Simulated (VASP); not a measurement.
# FeRu (P-6m2) in VASP: further runs, part 2 of 2

VASP 6.6.1.

### 3 Single point, LDA

This run uses another cell than the first one, of 12.31 Å³/atom.

File INCAR:

```
SYSTEM = FeRu
PREC     = Accurate       ! precision mode
ENCUT    = 520            ! plane-wave cutoff, eV
EDIFF    = 1E-6           ! SCF threshold, eV
ISMEAR   = -1             ! smearing method
SIGMA    = 0.05           ! smearing width, eV
LREAL    = .FALSE.        ! projectors in reciprocal space
LASPH    = .TRUE.         ! aspherical terms in the spheres
NELM     = 60             ! most SCF steps
ALGO     = Normal         ! electronic algorithm
ISIF     = 2              ! what is computed and relaxed
LWAVE    = .FALSE.        ! write WAVECAR
LCHARG   = .FALSE.        ! write CHGCAR
GGA      = CA             ! functional
NBANDS   = 18             ! bands
```

File KPOINTS:

```
regular mesh
0
G
  12 12 7
  0 0 0
```

File POSCAR:

```
FeRu
1.0
    2.6428014205      0.0000000000      0.0000000000
   -1.3214007102      2.2887331673      0.0000000000
    0.0000000000      0.0000000000      4.0702270000
Fe Ru
1 1
Direct
    0.0000000000      0.0000000000      0.5000000000
    0.6666666667      0.3333333333      0.0000000000
```

Potentials or basis: VASP PAW LDA potentials, release 64 (Fe, Ru_pv).

The run is started by

```console
> cat potpaw_LDA.64/Fe/POTCAR potpaw_LDA.64/Ru_pv/POTCAR > POTCAR
> mpirun -np 1 vasp_std > vasp.out
```

OUTCAR:

```text
SYSTEM = FeRu
   PREC = Accurate
   ENCUT = 520
   EDIFF = 1E-6
   ISMEAR = -1
   LREAL = .FALSE.
   LASPH = .TRUE.
   NELM = 60
   ISIF = 2
   GGA = CA

 ion  position               nearest neighbor table
   1  0.000  0.000  0.500-   2 2.54   2 2.54   2 2.54   2 2.54   2 2.54   2 2.54
   2  0.667  0.333  0.000-   1 2.54   1 2.54   1 2.54   1 2.54   1 2.54   1 2.54

  LATTYP: Found a hexagonal cell.
 ALAT       =     2.6428014205
 C/A-ratio  =     1.5401183640

  Lattice vectors:

 A1 = (   2.6428014205,   0.0000000000,   0.0000000000)
 A2 = (  -1.3214007102,   2.2887331673,   0.0000000000)
 A3 = (   0.0000000000,   0.0000000000,   4.0702270000)

Analysis of symmetry for initial positions (statically):
=====================================================================
 Subroutine PRICEL returns:
 Original cell was already a primitive cell.

 Routine SETGRP: Setting up the symmetry group for a
 hexagonal supercell.

 Subroutine GETGRP returns: Found 12 space group operations
[... 152 lines left out ...]
 NGX is ok and might be reduce to    20
   NGX =  9   NGY =  9   NGZ = 15

 number of electron      21.9999995 magnetization

 Free energy of the ion-electron system (eV)
  ---------------------------------------------------
  ext. energy  EPLUGINS =         0.00000000
  ---------------------------------------------------
  free energy    TOTEN  =       -19.82629622 eV

  energy without entropy =      -19.80779364  energy(sigma->0) =      -19.81704493

 E-fermi :   9.6367     XC(G=0): -14.0244

 val. band max:        9.6332916635   @ k =   0.1667   0.0833   0.2857
 cond. band min:       9.6417814527   @ k =   0.3333   0.0833   0.2857
 fundamental gap:      0.0084897892
 Fermi energy:         9.6366844797

 k-point     1 :       0.0000    0.0000    0.0000
  band No.  band energies     occupation
      1     -33.2196      2.00000
      2     -32.7179      2.00000
      3     -32.7179      2.00000
      4       1.4445      2.00000
      5       3.9765      2.00000
      6       7.2393      2.00000
[... 481 lines left out ...]
      5       4.8111      2.00000
      6       5.6046      2.00000
[... 10 lines left out ...]
     17      19.8941      0.00000
     18      21.5714      0.00000

 [... further k-points ...]
[... 5 lines left out ...]
  --------------------------------------------------------------------------------------
  -------------------------------------------------------------------------------------
  Total       -3.0584682     -3.0584682     -2.9973403     -0.0000000      0.0000000      0.0000000
  in kB     -199.0381033   -199.0381033   -195.0600430     -0.0000000      0.0000000      0.0000000
  external PRESSURE =    -197.7120832 kB  Pullay stress =       0.0000000 kB

 VOLUME and BASIS-vectors are now :
 -----------------------------------------------------------------------------
  energy-cutoff  :      520.00
  volume of cell :       24.62
      direct lattice vectors                 reciprocal lattice vectors
     2.642801421  0.000000000  0.000000000     0.378386356  0.218461465  0.000000000
    -1.321400710  2.288733167  0.000000000     0.000000000  0.436922929  0.000000000
     0.000000000  0.000000000  4.070227000     0.000000000  0.000000000  0.245686543

 POSITION                                       TOTAL-FORCE (eV/Angst)
 -----------------------------------------------------------------------------------
      0.00000      0.00000      2.03511         0.000000      0.000000      0.000000
      1.32140      0.76291      0.00000        -0.000000      0.000000      0.000000
 -----------------------------------------------------------------------------------
    total drift:                                0.000000     -0.000000      0.000000

  FREE ENERGIE OF THE ION-ELECTRON SYSTEM (eV)
  ---------------------------------------------------
  free  energy   TOTEN  =       -19.8262962168 eV

  energy  without entropy=      -19.8077936406  energy(sigma->0) =      -19.81704493
```

OSZICAR:

```text
N       E                     dE             d eps       ncg     rms          rms(c)
DAV:   1     0.169939251263E+03    0.16994E+03   -0.12475E+04  2760   0.153E+03
DAV:   2    -0.175692312605E+02   -0.18751E+03   -0.18073E+03  2772   0.365E+02
DAV:   3    -0.224637514652E+02   -0.48945E+01   -0.48138E+01  3052   0.723E+01
DAV:   4    -0.225435845573E+02   -0.79833E-01   -0.79509E-01  3510   0.795E+00
DAV:   5    -0.225464457435E+02   -0.28612E-02   -0.28490E-02  3452   0.155E+00    0.197E+01
DAV:   6    -0.335456349958E+02   -0.10999E+02   -0.10288E+02  3030   0.120E+02    0.390E+01
DAV:   7    -0.198395608889E+02    0.13706E+02   -0.30493E+01  3522   0.873E+01    0.243E+00
DAV:   8    -0.198557585215E+02   -0.16198E-01   -0.59519E-01  3044   0.560E+00    0.195E+00
DAV:   9    -0.198286667144E+02    0.27092E-01   -0.13251E-01  4140   0.392E+00    0.852E-01
DAV:  10    -0.198269685573E+02    0.16982E-02   -0.33503E-03  3150   0.512E-01    0.595E-01
DAV:  11    -0.198263262182E+02    0.64234E-03   -0.30007E-03  3254   0.772E-01    0.217E-01
DAV:  12    -0.198263344976E+02   -0.82794E-05   -0.49845E-05  3432   0.842E-02    0.120E-01
DAV:  13    -0.198262971174E+02    0.37380E-04   -0.13616E-04  4048   0.106E-01    0.246E-02
DAV:  14    -0.198262962168E+02    0.90059E-06   -0.51330E-06  2742   0.183E-02
   1 F= -.19826296E+02 E0= -.19817045E+02  d E =-.185026E-01
```

stdout:

```text
POSCAR found type information on POSCAR FeRu
 POSCAR found :  2 types and       2 ions
 scaLAPACK will be used
 LDA part: xc-table for (Slater(with rela. corr.)+CA(PZ))
 , standard interpolation
 POSCAR, INCAR and KPOINTS ok, starting setup
 FFT: planning ... GRIDC
 FFT: planning ... GRID_SOFT
 FFT: planning ... GRID
 WAVECAR not read
 entering main loop
```

It took 53 s on 1 thread of Intel Xeon 8259CL, shared host; peak memory 0.15 GiB.

Results:

```
Free energy            : -19.8263 eV
Pressure               : -19.8 GPa
Band gap on the k mesh : zero (bands 11 and 12 overlap by 1.88 eV)
```

Levels at points of the mesh, in eV from the Fermi level:
| k point | band 8 | band 9 | band 10 | band 11 | band 12 | band 13 | band 14 | band 15 |
| --- | --- | --- | --- | --- | --- | --- | --- | --- |
| (0.00, 0.00, 0.00) | -1.51 | -1.15 | -1.15 | -1.12 | -1.12 | 1.01 | 1.01 | 1.27 |
| (0.50, 0.00, 0.00) | -1.91 | -1.42 | -0.99 | 0.54 | 1.47 | 2.03 | 2.89 | 5.71 |

Caveat: the cell stands under tension; the run has no spin polarisation. Spin polarisation is off, so any magnetic state and its effect on volume and gap are missing.

### 4 Single point, LDA (13.05 Å³/atom)

This run uses another cell than the first one, of 13.05 Å³/atom.

File INCAR:

```
PREC = Accurate
ENCUT = 520
EDIFF = 1E-6
ISMEAR = -1
SIGMA = 0.05
LREAL = False
LASPH = True
NELM = 60
ALGO = Normal
ISIF = 2
LWAVE = False
LCHARG = False
GGA = CA
NBANDS = 18
```

File KPOINTS:

```
Automatic mesh
0
Gamma
  12 12 7
```

File POSCAR:

```
FeRu
1.0
    2.6946342154      0.0000000000      0.0000000000
   -1.3473171077      2.3336216845      0.0000000000
    0.0000000000      0.0000000000      4.1500556394
Fe Ru
1 1
Direct
    0.0000000000      0.0000000000      0.5000000000
    0.6666666667      0.3333333333      0.0000000000
```

The run is started by

```console
> cat potpaw_LDA.64/Fe/POTCAR potpaw_LDA.64/Ru_pv/POTCAR > POTCAR
> mpirun -np 1 vasp_std > vasp.out
```

It took 51 s on 1 thread of Intel Xeon 8259CL, shared host; peak memory 0.16 GiB.

It converged, with:

- Free energy: -19.5832 eV
- Pressure: -32.3 GPa
- Band gap on the k mesh: zero (bands 11 and 12 overlap by 1.72 eV)

Stress tensor (GPa, compression positive):
```
-32.23   0.00   0.00
  0.00 -32.23   0.00
  0.00   0.00 -32.39
```

Levels at points of the mesh, in eV from the Fermi level:
```tsv
k point	band 9	band 10	band 11	band 12	band 13	band 14
(0.00, 0.00, 0.00)	-1.05	-1.05	-1.03	-1.03	0.92	0.92
(0.50, 0.00, 0.00)	-1.31	-0.92	0.49	1.33	1.84	2.67
```

Caveat: the cell stands under tension; the run has no spin polarisation.

### 5 Single point, LDA (13.79 Å³/atom)

This run uses another cell than the first one, of 13.79 Å³/atom.

File INCAR:

```
PREC     = Accurate       # precision mode
ENCUT    = 520            # plane-wave cutoff, eV
EDIFF    = 1E-6           # SCF threshold, eV
ISMEAR   = -1             # smearing method
SIGMA    = 0.05           # smearing width, eV
LREAL    = F              # projectors in reciprocal space
LASPH    = T              # aspherical terms in the spheres
NELM     = 80             # most SCF steps
ALGO     = Normal         # electronic algorithm
ISIF     = 2              # what is computed and relaxed
LWAVE    = F              # write WAVECAR
LCHARG   = F              # write CHGCAR
NBANDS   = 18             # bands
```

KPOINTS is that of step 4.

File POSCAR:

```
FeRu
1.0
    2.7445461576      0.0000000000      0.0000000000
   -1.3722730788      2.3768466944      0.0000000000
    0.0000000000      0.0000000000      4.2269259381
Fe Ru
1 1
Direct
    0.0000000000      0.0000000000      0.5000000000
    0.6666666667      0.3333333333      0.0000000000
```

The run is started by

```console
> cat potpaw_LDA.64/Fe/POTCAR potpaw_LDA.64/Ru_pv/POTCAR > POTCAR
> mpirun -np 1 vasp_std > vasp.out
```

It took 62 s on 1 thread of Intel Xeon 8259CL, shared host; peak memory 0.16 GiB.

The run converged. Its results:

```yaml
Free_energy: -19.2446 eV
Pressure: -40.7 GPa
Band_gap_on_the_k_mesh: zero (bands 11 and 12 overlap by 1.58 eV)
```

Stress tensor (GPa, compression positive):
```
-40.52   0.00   0.00
  0.00 -40.52   0.00
  0.00   0.00 -41.11
```

Levels at points of the mesh, in eV from the Fermi level:
```
           k point  band 8  band 9  band 10  band 11  band 12  band 13  band 14  band 15
(0.00, 0.00, 0.00)   -1.27   -0.96    -0.96    -0.95    -0.95     0.84     0.84     1.21
(0.50, 0.00, 0.00)   -1.66   -1.22    -0.85     0.45     1.22     1.67     2.48     4.98
```

Caveat: the cell stands under tension; the run has no spin polarisation. Spin polarisation is off, so any magnetic state and its effect on volume and gap are missing.

### 6 Single point, LDA (14.77 Å³/atom)

This run uses another cell than the first one, of 14.77 Å³/atom.

File INCAR:

```
PREC = Accurate ; ENCUT = 520
EDIFF = 1E-6 ; ISMEAR = -1
SIGMA = 0.05 ; LREAL = F
LASPH = T ; NELM = 60
ALGO = Normal ; ISIF = 2
LWAVE = F ; LCHARG = T
LELF = T ; LVHAR = T
NBANDS = 18
```

File KPOINTS:

```
regular mesh
0
Gamma
  12 12 7
```

File POSCAR:

```
FeRu
1.0
    2.8083955761      0.0000000000      0.0000000000
   -1.4041977881      2.4321419128      0.0000000000
    0.0000000000      0.0000000000      4.3252616001
Fe Ru
1 1
Direct
    0.0000000000      0.0000000000      0.5000000000
    0.6666666667      0.3333333333      0.0000000000
```

Potentials or basis: VASP PAW LDA potentials, release 64 (Fe, Ru_pv).

The run is started by

```console
> cat potpaw_LDA.64/Fe/POTCAR potpaw_LDA.64/Ru_pv/POTCAR > POTCAR
> mpirun -np 1 vasp_std > vasp.out
```

It took 66 s on 1 thread of Intel Xeon 8259CL, shared host; peak memory 0.17 GiB.

The run converged. Its results:

* Free energy: -18.6978 eV
* Pressure: -47.7 GPa
* Band gap on the k mesh: zero (bands 11 and 12 overlap by 1.42 eV)

Stress tensor (GPa, compression positive):
```
-47.31   0.00   0.00
  0.00 -47.31   0.00
  0.00   0.00 -48.37
```

Levels at points of the mesh, in eV from the Fermi level:
```
           k point  band 7  band 8  band 9  band 10  band 11  band 12  band 13  band 14  band 15  band 16
(0.00, 0.00, 0.00)   -1.83   -1.14   -0.86    -0.86    -0.86    -0.86     0.75     0.75     1.19     7.85
(0.50, 0.00, 0.00)   -1.85   -1.51   -1.10    -0.77     0.40     1.08     1.48     2.27     4.58     9.43
```

Caveat: the cell stands under tension; the run has no spin polarisation. Spin polarisation is off, so any magnetic state and its effect on volume and gap are missing.

### 7 The runs side by side

| cell | gap on the mesh (eV) | pressure (GPa) |
| --- | --- | --- |
| a = 2.589, b = 2.589, c = 3.987 Å, angles 90.0, 90.0, 120.0°, 2 atoms | none | -1.6 |
| a = 2.643, b = 2.643, c = 4.070 Å, angles 90.0, 90.0, 120.0°, 2 atoms | none | -19.8 |
| a = 2.695, b = 2.695, c = 4.150 Å, angles 90.0, 90.0, 120.0°, 2 atoms | none | -32.3 |
| a = 2.745, b = 2.745, c = 4.227 Å, angles 90.0, 90.0, 120.0°, 2 atoms | none | -40.7 |
| a = 2.808, b = 2.808, c = 4.325 Å, angles 90.0, 90.0, 120.0°, 2 atoms | none | -47.7 |

Alike in all rows: task single point; level LDA; potentials or basis VASP PAW LDA potentials, release 64 (Fe, Ru_pv); no spin polarisation; k mesh 12 × 12 × 7; cutoff (eV) 520; smearing fermi-dirac 0.05 eV.

Caveats: the run has no spin polarisation; the cell stands under tension (at least some runs); an empty level that is flat over the whole mesh can mark a ghost state of the potentials, or a narrow d or f band (at least some runs).

Absolute energies hang on the potentials; compare differences alone.
